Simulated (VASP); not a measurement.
# TeWSe in VASP: a series of runs

Runs on TeWSe. Level: PBE+D3(BJ). Tasks: single point.

Program: VASP 6.6.1. These are calculated values, not measurements. Logs are shortened: lines on timing, memory, paths and dates and some standing lists are left out, and cuts for length are marked.

### Step 1. The cell of the first run

The cell holds a slab with vacuum, 3 atoms: a = 3.286 Å, b = 3.286 Å, c = 32.000 Å, α = 90.00°, β = 90.00°, γ = 120.00°.

### Step 2. Single point, PBE+D3(BJ)

File INCAR:

```
PREC = Accurate ; ENCUT = 400
EDIFF = 1E-6 ; ISMEAR = 0
SIGMA = 0.01 ; LREAL = False
LASPH = True ; NELM = 120
ALGO = Normal ; ISIF = 2
LWAVE = False ; LCHARG = True
LDIPOL = True ; IDIPOL = 3
DIPOL = 0.5 0.5 0.500 ; GGA = PE
IVDW = 12 ; LELF = True
LVHAR = True ; LVACPOTAV = True
NBANDS = 20 ; GGA_COMPAT = False
NELMDL = -8
```

File KPOINTS:

```
Automatic mesh
0
Gamma
  12 12 1
```

File POSCAR:

```
TeWSe
1.0
    3.2860000000      0.0000000000      0.0000000000
   -1.6430000000      2.8457594768      0.0000000000
    0.0000000000      0.0000000000     32.0000000000
W Se Te
1 1 1
Direct
    0.0000000000      0.0000000000      0.5031408310
    0.3333333333      0.6666666667      0.5525703582
    0.6666666667      0.3333333333      0.4440703582
```

Potentials or basis: VASP PAW PBE potentials, release 64 (W_sv, Se, Te).

Launch:

```sh
cat potpaw_PBE.64/W_sv/POTCAR potpaw_PBE.64/Se/POTCAR potpaw_PBE.64/Te/POTCAR > POTCAR
mpirun -np 1 vasp_std > vasp.out
```

OUTCAR:

```text
PREC = Accurate
   ENCUT = 400
   EDIFF = 1E-6
   ISMEAR = 0
   LREAL = False
   LASPH = True
   NELM = 120
   ISIF = 2
   GGA = PE
   IVDW = 12
   NELMDL = -8
 IVDW          = 12

 ion  position               nearest neighbor table
   1  0.000  0.000  0.503-   2 2.47   2 2.47   2 2.47   3 2.68   3 2.68   3 2.68
   2  0.333  0.667  0.553-   1 2.47   1 2.47   1 2.47
   3  0.667  0.333  0.444-   1 2.68   1 2.68   1 2.68

  LATTYP: Found a hexagonal cell.
 ALAT       =     3.2860000000
 C/A-ratio  =     9.7382836275

  Lattice vectors:

 A1 = (   3.2860000000,   0.0000000000,   0.0000000000)
 A2 = (  -1.6430000000,   2.8457594768,   0.0000000000)
 A3 = (   0.0000000000,   0.0000000000,  32.0000000000)

Analysis of symmetry for initial positions (statically):
=====================================================================
 Subroutine PRICEL returns:
 Original cell was already a primitive cell.

 Routine SETGRP: Setting up the symmetry group for a
 hexagonal supercell.

 Subroutine GETGRP returns: Found  6 space group operations
 (whereof  6 operations were pure point group operations)
 out of a pool of 24 trial point group operations.

The static configuration has the point symmetry C_3v.

Analysis of symmetry for dynamics (positions and initial velocities):
=====================================================================
 Subroutine PRICEL returns:
 Original cell was already a primitive cell.

 Routine SETGRP: Setting up the symmetry group for a
 hexagonal supercell.

 Subroutine GETGRP returns: Found  6 space group operations
 (whereof  6 operations were pure point group operations)
 out of a pool of 24 trial point group operations.

The dynamic configuration has the point symmetry C_3v.

 Subroutine INISYM returns: Found  6 space group operations
 (whereof  6 operations are pure point group operations),
 and found     1 'primitive' translations

----------------------------------------------------------------------------------------

                                     Primitive cell

  volume of cell :     299.2373

  direct lattice vectors                    reciprocal lattice vectors
     3.286000000  0.000000000  0.000000000     0.304321363  0.175700021  0.000000000
    -1.643000000  2.845759477  0.000000000     0.000000000  0.351400042  0.000000000
     0.000000000  0.000000000 32.000000000     0.000000000  0.000000000  0.031250000

  length of vectors
     3.286000000  3.286000000 32.000000000     0.351400042  0.351400042  0.031250000

  position of ions in fractional coordinates (direct lattice)
     0.000000000  0.000000000  0.503140831
     0.333333333  0.666666667  0.552570358
     0.666666667  0.333333333  0.444070358

  ion indices of the primitive-cell ions
   primitive index   ion index
                 1           1
                 2           2
                 3           3

----------------------------------------------------------------------------------------

 KPOINTS: Automatic mesh

Automatic generation of k-mesh.
 Grid dimensions read from file:
 generate k-points for:   12   12    1

 Generating k-lattice:

  Cartesian coordinates                     Fractional coordinates (reciprocal lattice)
     0.025360114  0.014641668  0.000000000     0.083333333  0.000000000  0.000000000
     0.000000000  0.029283337  0.000000000     0.000000000  0.083333333  0.000000000
     0.000000000  0.000000000  0.031250000     0.000000000  0.000000000  1.000000000

  Length of vectors
     0.029283337  0.029283337  0.031250000

  Shift w.r.t. Gamma in fractional coordinates (k-lattice)
     0.000000000  0.000000000  0.000000000

 Subroutine IBZKPT returns following result:
 ===========================================

 Found     19 irreducible k-points:

 Following reciprocal coordinates:
            Coordinates               Weight
  0.000000  0.000000  0.000000      1.000000
  0.083333  0.000000  0.000000      6.000000
  0.166667  0.000000  0.000000      6.000000
  0.250000  0.000000  0.000000      6.000000
  0.333333  0.000000  0.000000      6.000000
  0.416667  0.000000  0.000000      6.000000
[... 11 lines left out ...]
  0.333333  0.250000  0.000000     12.000000
  0.333333  0.333333  0.000000      2.000000
   k-points           NKPTS =     19   k-points in BZ     NKDIM =     19   number of bands    NBANDS=     20
   number of dos      NEDOS =    301   number of ions     NIONS =      3
   total plane-waves  NPLWV = 120960
   dimension x,y,z NGX =    24 NGY =   24 NGZ =  210
   dimension x,y,z NGXF=    48 NGYF=   48 NGZF=  420
   ions per type =               1   1   1
   NGX,Y,Z   is equivalent  to a cutoff of  12.14, 12.14, 10.91 a.u.
   NGXF,Y,Z  is equivalent  to a cutoff of  24.28, 24.28, 21.82 a.u.
 SYSTEM =  unknown system
   PREC   = accura    normal or accurate (medium, high low for compatibility)
   ISTART =      0    job   : 0-new  1-cont  2-samecut
   ICHARG =      2    charge: 1-file 2-atom 10-const
   ISPIN  =      1    spin polarized calculation?
   LNONCOLLINEAR =      F non collinear calculations
   LSORBIT =      F    spin-orbit coupling
   LASPH  =      T    aspherical Exc in radial PAW
   ENCUT  =  400.0 eV  29.40 Ry    5.42 a.u.   5.36  5.36 52.18*2*pi/ulx,y,z
   NELM   =    120;   NELMIN=  2; NELMDL= -8     # of ELM steps
   EDIFF  = 0.1E-05   stopping-criterion for ELM
   LREAL  =      F    real-space projection
   EDIFFG = 0.1E-04   stopping-criterion for IOM
   NSW    =      0    number of steps for IOM
   IBRION =     -1    ionic relax: 0-MD 1-quasi-New 2-CG
   NFREE  =      0    steps in history (QN), initial steepest desc. (CG)
   ISIF   =      2    stress and relaxation
   ISYM   =      2    0-nonsym 1-usesym 2-fastsym
   POTIM  = 0.5000    time-step for ionic-motion
   TEBEG  =    0.0;   TEEND  =   0.0 temperature during run
   PSTRESS=    0.0 pullay stress
   NELECT =      26.0000    total number of electrons
   NUPDOWN=      -1.0000    fix difference up-down
   EMIN   =  10.00;   EMAX   =-10.00  energy-range for DOS
   EFERMI =   0.00;   METHOD = LEGACY
   ISMEAR =     0;   SIGMA  =   0.01  broadening in eV -4-tet -1-fermi 0-gaus
   EFERMI_NEDOS =   21; number of points for ismear=-14 and -15
   IALGO  =     38    algorithm
   IMIX   =      4    mixing-type and parameters
     AMIX     =   0.40;   BMIX     =  1.00
     AMIX_MAG =   1.60;   BMIX_MAG =  1.00
  volume/ion in A,a.u.               =      99.75       673.12
  Fermi-wavevector in a.u.,A,eV,Ry     =   0.725094  1.370228  7.153408  0.525761
  Thomas-Fermi vector in A             =   1.815729
   LORBIT       =      0    0 simple, 1 ext, 2 COOP (PROOUT), +10 PAW based schemes
   GGA     = PE    functional components
   LHFCALC =     F    Hartree Fock is set to
   AEXX    =    0.0000 exact exchange contribution
   IVDW    =    12    specifies the selected vdW correction
   LEPSILON=     F    determine dielectric tensor
   LRPA    =     F    only Hartree local field effects (RPA)
 non-spin polarized calculation
 Gauss-broadening in eV      SIGMA  =   0.01
  energy-cutoff  :      400.00
  volume of cell :      299.24
 maximum number of plane-waves:      5493
 NGX is ok and might be reduce to    24
   NGX = 11   NGY = 11   NGZ =105

 number of electron      25.9999994 magnetization

 dipolmoment           0.000000      0.000000      0.028291 electrons x Angstroem

 Free energy of the ion-electron system (eV)
  ---------------------------------------------------
  ext. energy  EPLUGINS =         0.00000000
  ---------------------------------------------------
  free energy    TOTEN  =       -19.58066374 eV

  energy without entropy =      -19.58066374  energy(sigma->0) =      -19.58066374

 E-fermi :  -1.3643     XC(G=0):  -2.6907

 val. band max:       -1.4157689154   @ k =   0.3333   0.3333   0.0000
 cond. band min:      -1.2673285240   @ k =   0.2500   0.2500   0.0000
 fundamental gap:      0.1484403915
 Fermi energy:        -1.3643328884

 k-point     1 :       0.0000    0.0000    0.0000
  band No.  band energies     occupation
      1     -75.9498      2.00000
      2     -40.2308      2.00000
      3     -40.1465      2.00000
      4     -40.1465      2.00000
      5     -16.8324      2.00000
      6     -15.3307      2.00000
[... 12 lines left out ...]
     19       2.9154      0.00000
     20       3.0832      0.00000

 k-point     2 :       0.0833    0.0000    0.0000
  band No.  band energies     occupation
      1     -75.9491      2.00000
      2     -40.2276      2.00000
      3     -40.1630      2.00000
      4     -40.1503      2.00000
      5     -16.7222      2.00000
      6     -15.2519      2.00000
[... 12 lines left out ...]
     19       2.7129      0.00000
     20       2.7255      0.00000

 k-point     3 :       0.1667    0.0000    0.0000
  band No.  band energies     occupation
      1     -75.9471      2.00000
      2     -40.2192      2.00000
      3     -40.2072      2.00000
      4     -40.1608      2.00000
      5     -16.4122      2.00000
      6     -15.0130      2.00000
[... 12 lines left out ...]
     19       3.0741      0.00000
     20       3.1189      0.00000

 k-point     4 :       0.2500    0.0000    0.0000
  band No.  band energies     occupation
      1     -75.9443      2.00000
      2     -40.2692      2.00000
      3     -40.2057      2.00000
      4     -40.1752      2.00000
      5     -15.9711      2.00000
      6     -14.6046      2.00000
[... 314 lines left out ...]
 k-point    18 :       0.3333    0.2500    0.0000
  band No.  band energies     occupation
      1     -75.9379      2.00000
      2     -40.3453      2.00000
      3     -40.2755      2.00000
      4     -40.1764      2.00000
      5     -14.8751      2.00000
      6     -12.7771      2.00000
[... 12 lines left out ...]
     19       4.9402      0.00000
     20       5.5490      0.00000

 k-point    19 :       0.3333    0.3333    0.0000
  band No.  band energies     occupation
      1     -75.9375      2.00000
      2     -40.3192      2.00000
      3     -40.3116      2.00000
      4     -40.1747      2.00000
      5     -14.8064      2.00000
      6     -12.6263      2.00000
[... 12 lines left out ...]
     19       5.5662      0.00000
     20       5.9316      0.00000

------------------------ aborting loop because EDIFF is reached ----------------------------------------

 Edisp (eV)   -1.17358

 E8    (eV) :    -0.5734

  FORCE on cell =-STRESS in cart. coord.  units (eV):
  Direction    XX          YY          ZZ          XY          YZ          ZX
  --------------------------------------------------------------------------------------
  -------------------------------------------------------------------------------------
  Total       3.89079     3.89079     5.78492    -0.00000     0.00000    -0.00000
  in kB      20.83207    20.83207    30.97365    -0.00000     0.00000    -0.00000
  external pressure =       24.21 kB  Pullay stress =        0.00 kB

 VOLUME and BASIS-vectors are now :
 -----------------------------------------------------------------------------
  energy-cutoff  :      400.00
  volume of cell :      299.24
      direct lattice vectors                 reciprocal lattice vectors
     3.286000000  0.000000000  0.000000000     0.304321363  0.175700021  0.000000000
    -1.643000000  2.845759477  0.000000000     0.000000000  0.351400042  0.000000000
     0.000000000  0.000000000 32.000000000     0.000000000  0.000000000  0.031250000

 POSITION                                       TOTAL-FORCE (eV/Angst)
 -----------------------------------------------------------------------------------
      0.00000      0.00000     16.10051        -0.000000     -0.000000     -0.107482
     -0.00000      1.89717     17.68225         0.000000     -0.000000      1.731488
      1.64300      0.94859     14.21025        -0.000000      0.000000     -1.624006
 -----------------------------------------------------------------------------------
    total drift:                                0.000000     -0.000000     -0.000372

  FREE ENERGIE OF THE ION-ELECTRON SYSTEM (eV)
  ---------------------------------------------------
  free  energy   TOTEN  =       -20.7542456513 eV

  energy  without entropy=      -20.7542456513  energy(sigma->0) =      -20.75424565

 vacuum level on the upper side and lower side of the slab         2.978         2.431
```

It took 3.5 min on 1 thread of Intel Xeon 8481C, shared host; peak memory 0.39 GiB.

What came out:

| Item | Value |
| --- | --- |
| Free energy | -20.7542 eV |
| Largest force | 1.731 eV/Å |
| Band gap on the k mesh | 0.15 eV (least direct gap 0.39 eV) |
| Dispersion energy per atom | -0.391 eV |

Forces on the atoms (eV/Å):
```
W    0.000  0.000 -0.107
Se   0.000  0.000  1.731
Te   0.000  0.000 -1.624
```

Levels at points of the mesh, in eV from the valence-band top:
```tsv
k point	band 11	band 12	band 13	band 14	band 15	band 16
(0.00, 0.00, 0.00)	-1.23	-0.74	-0.74	1.21	1.21	3.09
(0.50, 0.00, 0.00)	-3.08	-2.20	-1.01	1.58	1.62	3.02
```

Caveat: spin-orbit coupling is left out, which moves the levels of the heavy elements.

### Step 3. Single point, PBE+D3(BJ)

This run uses another cell than the first one.

File INCAR:

```
PREC     = Accurate       # precision mode
ENCUT    = 400            # plane-wave cutoff, eV
EDIFF    = 1E-6           # SCF threshold, eV
ISMEAR   = 0              # smearing method
SIGMA    = 0.01           # smearing width, eV
LREAL    = F              # projectors in reciprocal space
LASPH    = T              # aspherical terms in the spheres
NELM     = 120            # most SCF steps
ALGO     = Normal         # electronic algorithm
ISIF     = 2              # what is computed and relaxed
LWAVE    = F              # write WAVECAR
LCHARG   = F              # write CHGCAR
LDIPOL   = T            
IDIPOL   = 3            
DIPOL    = 0.5 0.5 0.500
GGA      = PE             # functional
IVDW     = 12             # dispersion correction
NBANDS   = 20             # bands
GGA_COMPAT= F            
NELMDL   = -8
```

KPOINTS is that of step 2.

File POSCAR:

```
TeWSe
1.0
    3.2300000000      0.0000000000      0.0000000000
   -1.6150000000      2.7972620542      0.0000000000
    0.0000000000      0.0000000000     32.0000000000
W Se Te
1 1 1
Direct
    0.0000000000      0.0000000000      0.5035781723
    0.3333333333      0.6666666667      0.5574922332
    0.6666666667      0.3333333333      0.4391484832
```

Potentials or basis: VASP PAW PBE potentials, release 64 (W_sv, Se, Te).

Launch:

```sh
cat potpaw_PBE.64/W_sv/POTCAR potpaw_PBE.64/Se/POTCAR potpaw_PBE.64/Te/POTCAR > POTCAR
mpirun -np 1 vasp_std > vasp.out
```

Wall time 2.7 min (1 thread of Intel Xeon (Emerald Rapids), shared host); peak memory 0.38 GiB.

Results (log left out):

| Property | Result |
| --- | --- |
| Free energy | -20.8493 eV |
| Largest force | 0.371 eV/Å |
| Band gap on the k mesh | 0.41 eV (least direct gap 0.58 eV) |
| Dispersion energy per atom | -0.391 eV |

Forces in eV/Å, atoms in the order of the input:
```
W    0.000  0.000 -0.040
Se   0.000  0.000 -0.331
Te   0.000  0.000  0.371
```

Levels at points of the mesh, in eV from the valence-band top:
```
           k point  band 9  band 10  band 11  band 12  band 13  band 14  band 15  band 16  band 17  band 18
(0.00, 0.00, 0.00)   -2.22    -2.22    -1.40     0.00     0.00     2.02     2.02     3.15     4.09     4.18
(0.50, 0.00, 0.00)   -4.41    -2.74    -2.71    -2.04    -0.21     1.47     2.41     3.73     3.74     4.47
```

Caveat: spin-orbit coupling is left out, which moves the levels of the heavy elements.
